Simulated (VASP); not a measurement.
Input of a VASP 6.6.1 run:

File INCAR:

```
SYSTEM = Li2S
  PREC = Accurate
  ENCUT = 750
  EDIFF = 1E-8
  ISMEAR = 0
  SIGMA = 0.01
  LREAL = .FALSE.
  LASPH = .TRUE.
  NELM = 120
  ALGO = Normal
  ISIF = 2
  LWAVE = .FALSE.
  LCHARG = .FALSE.
  GGA = PS
  IBRION = 8
  NSW = 1
  GGA_COMPAT = .FALSE.
```

Contents of KPOINTS:

```
Automatic mesh
0
G
  8 8 8
  0 0 0
```

The input POSCAR:

```
Li2S
1.0
    2.7518747133      2.7518747133      0.0000000000
   -2.7518747133      2.7518747133      0.0000000000
    0.0000000000      2.7518747133      2.7518747133
Li S
2 1
Direct
    0.2500000000      0.7500000000      0.5000000000
    0.7500000000      0.2500000000      0.5000000000
    0.0000000000      0.0000000000      0.0000000000
```

Potentials or basis: VASP PAW PBE potentials, release 64 (Li_sv, S).

Command:

```console
$ cat potpaw_PBE.64/Li_sv/POTCAR potpaw_PBE.64/S/POTCAR > POTCAR
$ mpirun -np 1 vasp_std > vasp.out
```

(1) What does it give for the highest phonon frequency at Γ, LO-TO splitting left out?

Results:

(1) 433 cm⁻¹.

Caveat: the cell stands under pressure or tension, which shifts response properties.

The PBEsol phonon run behind this needed 4.7 min of wall time on one MPI rank of AMD EPYC 9R45 (Zen 5). The host was shared with other jobs.
